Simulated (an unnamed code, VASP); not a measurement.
One calculation of NaH, two programs

POSCAR

```
NaH
1.0
    0.0000000000      2.5173879016      2.5173879016
    2.5173879016      0.0000000000      2.5173879016
    2.5173879016      2.5173879016      0.0000000000
Na H
1 1
Direct
    0.0000000000      0.0000000000      0.0000000000
    0.5000000000      0.5000000000      0.5000000000
```

Contents of INCAR.step1:

```
PREC = Accurate ; ENCUT = 520
EDIFF = 1E-5 ; ISMEAR = 0
SIGMA = 0.01 ; LREAL = F
LASPH = T ; NELM = 80
ALGO = Normal ; ISIF = 2
LWAVE = T ; GGA = PE
NBANDS = 11
```

The input INCAR.step2:

```
PREC = Accurate ; ENCUT = 520
EDIFF = 1E-7 ; ISMEAR = 0
SIGMA = 0.01 ; LREAL = F
LASPH = T ; NELM = 80
ALGO = Normal ; ISIF = 2
LWAVE = F ; LCHARG = T
GGA = PE ; LHFCALC = T
HFSCREEN = 0.2079 ; PRECFOCK = Normal
LELF = T ; LVHAR = T
ISTART = 1 ; NBANDS = 11
```

File KPOINTS:

```
Automatic mesh
0
Gamma
  6 6 6
```

Input for the unnamed code:

```yaml
crystal:
  lattice:
    - [0.0, 2.5173879016, 2.5173879016]
    - [2.5173879016, 0.0, 2.5173879016]
    - [2.5173879016, 2.5173879016, 0.0]
  atoms:
    - { symbol: Na, position: [0.0, 0.0, 0.0] }
    - { symbol: H, position: [0.5, 0.5, 0.5] }
kpoints:
  mp_grid: { grid: [6, 6, 6] }
  band_path:
    path:
      - [0.0, 0.0, 0.0]
      - [0.5, 0.0, 0.5]
      - [0.625, 0.25, 0.625]
      - [0.375, 0.375, 0.75]
      - [0.5, 0.5, 0.5]
      - [0.5, 0.25, 0.75]
      - [0.25, -0.5, -0.25]
      - [0.0, 0.0, 0.5]
    npoints: 1
hamiltonian:
  xc: hse06
scf:
  occupations: { method: fixed }
  n_extra_bands: 4
output:
  forces: true
  stress: true
  eigenvalues: true
```

Change from the starting cell: hydrostatic strain +5.0%.

Alike in both runs: task single point; functional HSE06; k mesh 6 × 6 × 6; no spin polarisation.

```csv
,VASP,unnamed code
version,VASP 6.6.1,unnamed code
potentials or method,"VASP PAW PBE potentials, release 64 (Na_pv, H)","plane waves, PAW"
plane-wave cutoff (eV),520,420
occupations,"gaussian, width 0.01 eV",fixed
valence electrons in the cell,8,10
```

```tsv
	VASP	unnamed code	unnamed code less VASP
gap on the k mesh at the Fermi level (eV)	4.60	4.60	+0.004
pressure (GPa)	-2.6	-2.6	0.00
```

VASP's potentials hold 8 valence electrons a cell and the unnamed code's 10, so a difference there can come from the potentials and not from the codes. The unnamed code's warnings: stress exchange threshold loose, stress scf threshold loose.

How long it took:

|  | unnamed code | VASP |
| --- | --- | --- |
| wall time | 9.1 s | not given |
| run on | 4 threads | 1 core |
| processor | Arm Neoverse V1 | Intel Xeon Platinum 8259CL (Skylake/Cascade Lake) |
| launch command | `dft run input.yaml --threads 4 --pin off --max-ram 4608MiB --backend cpu --events-out ev --progress --plain --runs-dir out` | `mpirun -np 1 vasp_std > vasp.out` |

Each run was timed once on a host shared with other jobs, which can slow it. A run may also have computed things that aren't shown. The unnamed code was a development build. These times show the scale of the cost.
